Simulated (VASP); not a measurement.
# InAs: single point with PBE

InAs:

```
In As
1.0
     0.00000    3.09323    3.09323
     3.09323    0.00000    3.09323
     3.09323    3.09323    0.00000
In As
1 1
Cartesian
  0.0000 0.0000 0.0000
  1.5466 1.5466 1.5466
```

- Program: VASP 6.6.1
- Task: single point
- Functional: PBE
- Potentials or basis: VASP PAW PBE potentials, release 64 (In_d, As)
- Cutoff: 500 eV
- k mesh: 12 × 12 × 12
- Occupations: gaussian, width 0.1 eV
- Spin: no spin polarisation
- Dipole correction: no
- Further INCAR settings: ALGO = Normal; EDIFF = 1e-06; NBANDS = 16

```json
{
 "Pressure": "0.0 GPa",
 "Band gap on the k mesh": "zero (filled and empty bands touch)"
}
```

Levels at points of the mesh, in eV from the Fermi level:
| k point | band 6 | band 7 | band 8 | band 9 | band 10 | band 11 | band 12 | band 13 |
| --- | --- | --- | --- | --- | --- | --- | --- | --- |
| (0.00, 0.00, 0.00) | -11.51 | -0.61 | -0.07 | -0.07 | -0.07 | 3.81 | 3.81 | 3.81 |
| (0.50, 0.00, 0.00) | -10.24 | -5.50 | -0.96 | -0.96 | 0.75 | 4.57 | 4.57 | 6.69 |
| (0.50, 0.50, 0.00) | -9.77 | -5.62 | -2.17 | -2.17 | 1.59 | 1.98 | 8.69 | 8.74 |

It took 29 s on 1 thread of Intel Xeon 8481C (shared host), peak memory 0.22 GiB.

Caveat: semilocal functionals underestimate gaps, and a narrow one can read as zero; spin-orbit coupling is left out, which moves the levels of the heavy elements.
